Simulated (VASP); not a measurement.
# Be2ZnO3 in VASP: single point with PBE

Aim: the single point of Be2ZnO3 with PBE.

All numbers are computed with VASP 6.6.1; they aren't measurements. Logs are shortened: lines on timing, memory, paths and dates and some standing lists are left out, and cuts for length are marked.

## (1) The cell of the first run

The typed cell holds 12 atoms: a = 4.957 Å, b = 4.957 Å, c = 5.989 Å, α = 97.42°, β = 97.43°, γ = 120.21°.

## (2) Single point, PBE

Input file INCAR:

```
SYSTEM = Be2ZnO3
PREC = Accurate
ENCUT = 600
EDIFF = 1E-6
ISMEAR = 0
SIGMA = 0.2
LREAL = .FALSE.
LASPH = .TRUE.
NELM = 120
ALGO = Normal
ISIF = 2
LWAVE = .FALSE.
LCHARG = .TRUE.
GGA = PE
LELF = .TRUE.
LVHAR = .TRUE.
NBANDS = 46
GGA_COMPAT = .FALSE.
```

Input file KPOINTS:

```
Automatic mesh
0
G
  6 6 4
  0 0 0
```

Input file POSCAR:

```
Be2ZnO3
1.0
    4.9461071575     -0.0275161073     -0.3332287591
   -2.4983016270      4.2690645281     -0.3299465606
   -0.3796009660     -0.6616413249      5.9400576712
Be Zn O
4 2 6
Direct
    0.5782393594      0.4194111762     -0.0299239318
    0.7563344385      0.2508806505      0.4653833415
    0.2508738413      0.7563302322     -0.0346124294
    0.4194044082      0.5782356077      0.4700655873
    0.0643777251     -0.1104596172      0.3834896141
   -0.1104657508      0.0643758041      0.8834823126
    0.5330207736      0.0872761466     -0.0393806536
    0.7290426331     -0.0714494160      0.5105141991
    0.9285501570      0.7290370278      1.0105089844
    1.0872776162      0.5330186161      0.4606129058
    0.2942987125      0.4690435937     -0.0400604016
    0.4690460859      0.2943001782      0.4599204716
```

Potentials or basis: VASP PAW PBE potentials, release 64 (Be, Zn, O).

Command:

```bash
cat potpaw_PBE.64/Be/POTCAR potpaw_PBE.64/Zn/POTCAR potpaw_PBE.64/O/POTCAR > POTCAR
mpirun -np 1 vasp_std > vasp.out
```

OUTCAR:

```text
SYSTEM = Be2ZnO3
   PREC = Accurate
   ENCUT = 600
   EDIFF = 1E-6
   ISMEAR = 0
   LREAL = .FALSE.
   LASPH = .TRUE.
   NELM = 120
   ISIF = 2
   GGA = PE

 ion  position               nearest neighbor table
   1  0.578  0.419  0.970-   7 1.54  11 1.54   9 1.59
   2  0.756  0.251  0.465-  10 1.54  12 1.54   8 1.60
   3  0.251  0.756  0.965-   7 1.54  11 1.54   9 1.60
   4  0.419  0.578  0.470-  10 1.54  12 1.54   8 1.59
   5  0.064  0.890  0.383-  12 1.93  10 1.94   8 2.00   9 2.17
   6  0.890  0.064  0.883-  11 1.93   7 1.94   9 2.00   8 2.17
   7  0.533  0.087  0.961-   3 1.54   1 1.54   6 1.94
   8  0.729  0.929  0.511-   4 1.59   2 1.60   5 2.00   6 2.17
   9  0.929  0.729  0.011-   1 1.59   3 1.60   6 2.00   5 2.17
  10  0.087  0.533  0.461-   2 1.54   4 1.54   5 1.94
  11  0.294  0.469  0.960-   3 1.54   1 1.54   6 1.93
  12  0.469  0.294  0.460-   2 1.54   4 1.54   5 1.93

  LATTYP: Found a triclinic cell.
 ALAT       =     4.9573959450
 B/A-ratio  =     2.1987747220
 C/A-ratio  =     1.4653336854
 COS(alpha) =     0.0047515633
 COS(beta)  =     0.4499405078
 COS(gamma) =     0.8385578779

  Lattice vectors:

 A1 = (   4.9461071575,  -0.0275161073,  -0.3332287591)
 A2 = (   9.5126133490,  -0.7166735395,   5.2736001530)
 A3 = (   2.8779025930,  -3.6074232032,  -5.6101111106)

Analysis of symmetry for initial positions (statically):
=====================================================================
 Subroutine PRICEL returns:
 Original cell was already a primitive cell.

 Routine SETGRP: Setting up the symmetry group for a
 triclinic supercell.

 Subroutine GETGRP returns: Found  1 space group operations
 (whereof  1 operations were pure point group operations)
 out of a pool of  2 trial point group operations.

The static configuration has the point symmetry C_1 .

Analysis of symmetry for dynamics (positions and initial velocities):
=====================================================================
 Subroutine PRICEL returns:
 Original cell was already a primitive cell.

 Routine SETGRP: Setting up the symmetry group for a
 triclinic supercell.

 Subroutine GETGRP returns: Found  1 space group operations
 (whereof  1 operations were pure point group operations)
 out of a pool of  2 trial point group operations.

The dynamic configuration has the point symmetry C_1 .

 Subroutine INISYM returns: Found  1 space group operations
 (whereof  1 operations are pure point group operations),
 and found     1 'primitive' translations

----------------------------------------------------------------------------------------

                                     Primitive cell

  volume of cell :     122.8434

  direct lattice vectors                    reciprocal lattice vectors
     4.946107158 -0.027516107 -0.333228759     0.204652254  0.121824218  0.026647911
    -2.498301627  4.269064528 -0.329946561     0.003125321  0.238137845  0.026725029
    -0.379600966 -0.661641325  5.940057671     0.011654299  0.020061774  0.171327913

  length of vectors
     4.957395945  4.957346841  5.988835552     0.239653492  0.239653141  0.172891732

  position of ions in fractional coordinates (direct lattice)
     0.578239359  0.419411176  0.970076068
     0.756334438  0.250880651  0.465383342
     0.250873841  0.756330232  0.965387571
     0.419404408  0.578235608  0.470065587
     0.064377725  0.889540383  0.383489614
     0.889534249  0.064375804  0.883482313
     0.533020774  0.087276147  0.960619346
     0.729042633  0.928550584  0.510514199
     0.928550157  0.729037028  0.010508984
     0.087277616  0.533018616  0.460612906
     0.294298713  0.469043594  0.959939598
     0.469046086  0.294300178  0.459920472

  ion indices of the primitive-cell ions
   primitive index   ion index
                 1           1
                 2           2
                 3           3
                 4           4
                 5           5
                 6           6
                 7           7
                 8           8
                 9           9
                10          10
                11          11
                12          12

----------------------------------------------------------------------------------------

 KPOINTS: Automatic mesh

Automatic generation of k-mesh.
 Grid dimensions read from file:
 generate k-points for:    6    6    4

 Generating k-lattice:

  Cartesian coordinates                     Fractional coordinates (reciprocal lattice)
     0.034108709  0.020304036  0.004441319     0.166666667 -0.000000000  0.000000000
     0.000520887  0.039689641  0.004454172    -0.000000000  0.166666667  0.000000000
     0.002913575  0.005015444  0.042831978     0.000000000  0.000000000  0.250000000

  Length of vectors
     0.039942249  0.039942190  0.043222933

  Shift w.r.t. Gamma in fractional coordinates (k-lattice)
     0.000000000  0.000000000  0.000000000

 Subroutine IBZKPT returns following result:
 ===========================================

 Found     76 irreducible k-points:

 Following reciprocal coordinates:
            Coordinates               Weight
  0.000000  0.000000  0.000000      1.000000
  0.166667  0.000000 -0.000000      2.000000
  0.333333  0.000000 -0.000000      2.000000
  0.500000  0.000000 -0.000000      1.000000
  0.000000  0.166667 -0.000000      2.000000
  0.166667  0.166667 -0.000000      2.000000
[... 16 lines left out ...]
  0.333333  0.000000  0.250000      2.000000
  0.500000  0.000000  0.250000      2.000000
 [... further k-points ...]
   k-points           NKPTS =     76   k-points in BZ     NKDIM =     76   number of bands    NBANDS=     46
   number of dos      NEDOS =    301   number of ions     NIONS =     12
   total plane-waves  NPLWV =  76800
   dimension x,y,z NGX =    40 NGY =   40 NGZ =   48
   dimension x,y,z NGXF=    80 NGYF=   80 NGZF=   96
   ions per type =               4   2   6
   NGX,Y,Z   is equivalent  to a cutoff of  13.41, 13.41, 13.32 a.u.
   NGXF,Y,Z  is equivalent  to a cutoff of  26.83, 26.83, 26.65 a.u.
 SYSTEM =  Be2ZnO3
   PREC   = accura    normal or accurate (medium, high low for compatibility)
   ISTART =      0    job   : 0-new  1-cont  2-samecut
   ICHARG =      2    charge: 1-file 2-atom 10-const
   ISPIN  =      1    spin polarized calculation?
   LNONCOLLINEAR =      F non collinear calculations
   LSORBIT =      F    spin-orbit coupling
   LASPH  =      T    aspherical Exc in radial PAW
   ENCUT  =  600.0 eV  44.10 Ry    6.64 a.u.   9.90  9.90 11.96*2*pi/ulx,y,z
   NELM   =    120;   NELMIN=  2; NELMDL= -5     # of ELM steps
   EDIFF  = 0.1E-05   stopping-criterion for ELM
   LREAL  =      F    real-space projection
   EDIFFG = 0.1E-04   stopping-criterion for IOM
   NSW    =      0    number of steps for IOM
   IBRION =     -1    ionic relax: 0-MD 1-quasi-New 2-CG
   NFREE  =      0    steps in history (QN), initial steepest desc. (CG)
   ISIF   =      2    stress and relaxation
   ISYM   =      2    0-nonsym 1-usesym 2-fastsym
   POTIM  = 0.5000    time-step for ionic-motion
   TEBEG  =    0.0;   TEEND  =   0.0 temperature during run
   PSTRESS=    0.0 pullay stress
   NELECT =      68.0000    total number of electrons
   NUPDOWN=      -1.0000    fix difference up-down
   EMIN   =  10.00;   EMAX   =-10.00  energy-range for DOS
   EFERMI =   0.00;   METHOD = LEGACY
   ISMEAR =     0;   SIGMA  =   0.20  broadening in eV -4-tet -1-fermi 0-gaus
   EFERMI_NEDOS =   21; number of points for ismear=-14 and -15
   IALGO  =     38    algorithm
   IMIX   =      4    mixing-type and parameters
     AMIX     =   0.40;   BMIX     =  1.00
     AMIX_MAG =   1.60;   BMIX_MAG =  1.00
  volume/ion in A,a.u.               =      10.24        69.08
  Fermi-wavevector in a.u.,A,eV,Ry     =   1.344190  2.540150 24.583624  1.806845
  Thomas-Fermi vector in A             =   2.472203
   LORBIT       =      0    0 simple, 1 ext, 2 COOP (PROOUT), +10 PAW based schemes
   GGA     = PE    functional components
   LHFCALC =     F    Hartree Fock is set to
   AEXX    =    0.0000 exact exchange contribution
   IVDW    =     0    specifies the selected vdW correction
   LEPSILON=     F    determine dielectric tensor
   LRPA    =     F    only Hartree local field effects (RPA)
 non-spin polarized calculation
 Gauss-broadening in eV      SIGMA  =   0.20
  energy-cutoff  :      600.00
  volume of cell :      122.84
 maximum number of plane-waves:      4122
   NGX = 19   NGY = 19   NGZ = 23

 number of electron      67.9999992 magnetization

 Free energy of the ion-electron system (eV)
  ---------------------------------------------------
  ext. energy  EPLUGINS =         0.00000000
  ---------------------------------------------------
  free energy    TOTEN  =       -73.19261464 eV

  energy without entropy =      -73.19261464  energy(sigma->0) =      -73.19261464

 E-fermi :   1.6307     XC(G=0): -10.0851

 val. band max:        0.7291489412   @ k =   0.0000   0.5000   0.0000
 cond. band min:       4.1020071609   @ k =   0.0000   0.0000   0.0000
 fundamental gap:      3.3728582197
 Fermi energy:         1.6307152682

 k-point     1 :       0.0000    0.0000    0.0000
  band No.  band energies     occupation
      1     -16.7943      2.00000
      2     -16.3734      2.00000
      3     -15.7317      2.00000
      4     -15.7100      2.00000
      5     -15.4912      2.00000
      6     -15.4382      2.00000
[... 38 lines left out ...]
     45      12.3632      0.00000
     46      12.6537      0.00000

 k-point     2 :       0.1667    0.0000   -0.0000
  band No.  band energies     occupation
      1     -16.7282      2.00000
      2     -16.3408      2.00000
      3     -15.7792      2.00000
      4     -15.7227      2.00000
      5     -15.5333      2.00000
      6     -15.4594      2.00000
[... 1070 lines left out ...]
 k-point    24 :       0.5000    0.0000    0.2500
  band No.  band energies     occupation
      1     -16.3921      2.00000
      2     -16.2678      2.00000
      3     -15.9899      2.00000
      4     -15.7728      2.00000
      5     -15.6726      2.00000
      6     -15.5481      2.00000
[... 38 lines left out ...]
     45      12.5015      0.00000
     46      12.8364      0.00000

 [... further k-points ...]

------------------------ aborting loop because EDIFF is reached ----------------------------------------

  FORCE on cell =-STRESS in cart. coord.  units (eV):
  Direction    XX          YY          ZZ          XY          YZ          ZX
  --------------------------------------------------------------------------------------
  -------------------------------------------------------------------------------------
  Total        0.2250112      0.2494568     -0.1471496      0.0188304     -0.0923910     -0.0519970
  in kB        2.9346944      3.2535237     -1.9191887      0.2455938     -1.2050031     -0.6781676
  external PRESSURE =       1.4230098 kB  Pullay stress =       0.0000000 kB

 VOLUME and BASIS-vectors are now :
 -----------------------------------------------------------------------------
  energy-cutoff  :      600.00
  volume of cell :      122.84
      direct lattice vectors                 reciprocal lattice vectors
     4.946107158 -0.027516107 -0.333228759     0.204652254  0.121824218  0.026647911
    -2.498301627  4.269064528 -0.329946561     0.003125321  0.238137845  0.026725029
    -0.379600966 -0.661641325  5.940057671     0.011654299  0.020061774  0.171327913

 POSITION                                       TOTAL-FORCE (eV/Angst)
 -----------------------------------------------------------------------------------
      1.44398      1.13274      5.43124        -0.000293     -0.017758     -0.001614
      2.93748      0.74230      2.42959        -0.002482      0.013639     -0.005555
     -1.01515      2.58318      5.40131         0.013476      0.004958     -0.005365
      0.45137      2.14597      2.46167        -0.014607     -0.008845     -0.001716
     -2.04949      3.54200      1.96300        -0.022116     -0.006382     -0.024930
      3.90353     -0.33420      4.93028         0.005065     -0.022218     -0.024758
      2.05368     -0.27766      5.49972        -0.063789      0.002591      0.019429
      1.09233      3.60620      2.48317        -0.031424      0.000259      0.006341
      2.76736      3.07980     -0.48754         0.015859     -0.027065      0.006579
     -1.07481      1.96833      2.53112         0.034146     -0.054004      0.019630
     -0.08057      1.35914      5.44927         0.032050      0.058103      0.005858
      1.41012      0.93918      2.47855         0.034117      0.056722      0.006102
 -----------------------------------------------------------------------------------
    total drift:                               -0.001213     -0.002104     -0.001304

  FREE ENERGIE OF THE ION-ELECTRON SYSTEM (eV)
  ---------------------------------------------------
  free  energy   TOTEN  =       -73.1926146387 eV

  energy  without entropy=      -73.1926146387  energy(sigma->0) =      -73.19261464
```

Wall time 9.7 min (1 thread of Intel Xeon 8259CL, shared host); peak memory 0.55 GiB.

Results:

- Free energy: -73.1926 eV
- Pressure: 0.1 GPa
- Largest force: 0.067 eV/Å
- Band gap on the k mesh: 3.37 eV (least direct gap 3.53 eV)

Forces in eV/Å, atoms in the order of the input:
```
Be   0.000 -0.018 -0.002
Be  -0.002  0.014 -0.006
Be   0.013  0.005 -0.005
Be  -0.015 -0.009 -0.002
Zn  -0.022 -0.006 -0.025
Zn   0.005 -0.022 -0.025
O   -0.064  0.003  0.019
O   -0.031  0.000  0.006
O    0.016 -0.027  0.007
O    0.034 -0.054  0.020
O    0.032  0.058  0.006
O    0.034  0.057  0.006
```

Stress tensor (GPa, compression positive):
```
 0.29  0.02 -0.07
 0.02  0.33 -0.12
-0.07 -0.12 -0.19
```

A k mesh can miss the band edges.
